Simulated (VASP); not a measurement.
A run of VASP 6.6.1:

Contents of POSCAR:

```
HgTe
1.0
    4.7685305519      0.0000000000      0.0000000000
   -2.3842652759      4.1296685966      0.0000000000
    0.0000000000      0.0000000000     10.2932425815
Hg Te
3 3
Direct
    0.2950720909      0.2950720909      0.0000000000
    0.0000000000      0.7049279091      0.6666666667
    0.7049279091      0.0000000000      0.3333333333
    0.4978622202      0.4978622202      0.5000000000
    0.0000000000      0.5021377798      0.1666666667
    0.5021377798      0.0000000000      0.8333333333
```

Contents of INCAR.step1:

```
  PREC = Accurate
  ENCUT = 520
  ISMEAR = 0
  SIGMA = 0.02
  LREAL = F
  LASPH = T
  NELM = 60
  NBANDS = 36
  GGA = PE
  ALGO = Normal
  EDIFF = 1E-4
  LWAVE = T
  LCHARG = F
```

File INCAR.step2:

```
  PREC = Accurate
  ENCUT = 520
  EDIFF = 1E-6
  ISMEAR = 0
  SIGMA = 0.02
  LREAL = F
  LASPH = T
  NELM = 60
  ALGO = Normal
  ISIF = 2
  LWAVE = F
  LCHARG = F
  METAGGA = R2SCAN
  LMIXTAU = T
  NBANDS = 36
  ISTART = 1
```

File KPOINTS:

```
regular mesh
0
Gamma
  6 6 4
```

Potentials or basis: VASP PAW PBE potentials, release 64 (Hg, Te).

Command:

```bash
$ cat potpaw_PBE.64/Hg/POTCAR potpaw_PBE.64/Te/POTCAR > POTCAR
$ cp INCAR.step1 INCAR
$ mpirun -np 1 vasp_std > vasp.out
$ cp INCAR.step2 INCAR
$ mpirun -np 1 vasp_std > vasp.out
```

Hardware: 1 thread of Intel(R) Xeon(R) Platinum 8488C (Sapphire Rapids), on a shared host.

Question: How long does it take, and how much memory?

Answer: It took 5.6 min on 1 thread of Intel(R) Xeon(R) Platinum 8488C (Sapphire Rapids), with other jobs on the host, peak memory 0.43 GiB. Counts: k points 24.
